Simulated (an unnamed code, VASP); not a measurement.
# Ge3Pt: VASP beside the unnamed code

The input INCAR:

```
SYSTEM = Ge3Pt
PREC = Accurate
ENCUT = 600
EDIFF = 1E-6
ISMEAR = 0
SIGMA = 0.1
LREAL = .False.
LASPH = .True.
NELM = 60
ALGO = Normal
ISIF = 3
LWAVE = .False.
LCHARG = .False.
GGA = PE
IBRION = 2
NSW = 100
EDIFFG = -0.01
```

File KPOINTS:

```
regular mesh
0
Gamma
  12 12 12
  0 0 0
```

Contents of POSCAR:

```
Ge3Pt
1.0
    4.1462204658      0.0000000000      0.0000000000
    0.0000000000      4.1462204658      0.0000000000
    0.0000000000      0.0000000000      4.1462204658
Ge Pt
3 1
Direct
    0.0000000000      0.5000000000      0.5000000000
    0.5000000000      0.0000000000      0.5000000000
    0.5000000000      0.5000000000      0.0000000000
    0.0000000000      0.0000000000      0.0000000000
```

Input for the unnamed code:

```yaml
crystal:
  lattice:
    - [4.1462204658, 0.0, 0.0]
    - [0.0, 4.1462204658, 0.0]
    - [0.0, 0.0, 4.1462204658]
  atoms:
    - { symbol: Ge, position: [0.0, 0.5, 0.5] }
    - { symbol: Ge, position: [0.5, 0.0, 0.5] }
    - { symbol: Ge, position: [0.5, 0.5, 0.0] }
    - { symbol: Pt, position: [0.0, 0.0, 0.0] }
basis:
  ecutwfc: 420
kpoints:
  mp_grid: { grid: [12, 12, 12] }
hamiltonian:
  xc: pbe
scf:
  occupations: { method: gaussian, width: 0.1 }
output:
  forces: true
  stress: true
  eigenvalues: true
relax:
  adjacent_minimum: "off"
  f_tol: 0.01
  max_steps: 80
  cell: { stress_tol: 0.05 }
```

Alike in both runs: task relaxation of cell and atoms; functional PBE; k mesh 12 × 12 × 12; occupations gaussian, width 0.1 eV; no spin polarisation.

```csv
,VASP,unnamed code
version,VASP 6.6.1,unnamed code
potentials or method,"VASP PAW PBE potentials, release 64 (Ge_d, Pt)","scalar-relativistic, plane waves, PAW"
plane-wave cutoff (eV),600,420
valence electrons in the cell,52,60
```

VASP gave:

* gap on the k mesh at the Fermi level, each at its own relaxed structure (eV): none
* relaxed volume (Å³/atom): 17.86
* relaxed length of the cell vector where the two differ most in proportion (Å): 4.149

**Question.** What did the unnamed code give for the same quantities?

**Answer.** gap on the k mesh at the Fermi level, each at its own relaxed structure (eV): none; relaxed volume (Å³/atom): 17.84; relaxed length of the cell vector where the two differ most in proportion (Å): 4.148.

A gap of «none» marks a metal or a gap that the smearing closes. VASP's potentials hold 52 valence electrons a cell and the unnamed code's 60, so a difference there can come from the potentials and not from the codes.

Neither program's run includes spin-orbit coupling.

How long it took:

- unnamed code: 54 s of wall time on 1 thread of an Intel Xeon Platinum 8375C (Ice Lake), started by `dft run input.yaml --threads 1 --pin off --max-ram 2560MiB --backend cpu --events-out ev --progress --plain --runs-dir out`.

Each run was timed once on a shared host, so it is rough. The unnamed code's time covers its whole relaxation, of 4 steps. The unnamed code was a development build. These times show the scale of the cost.
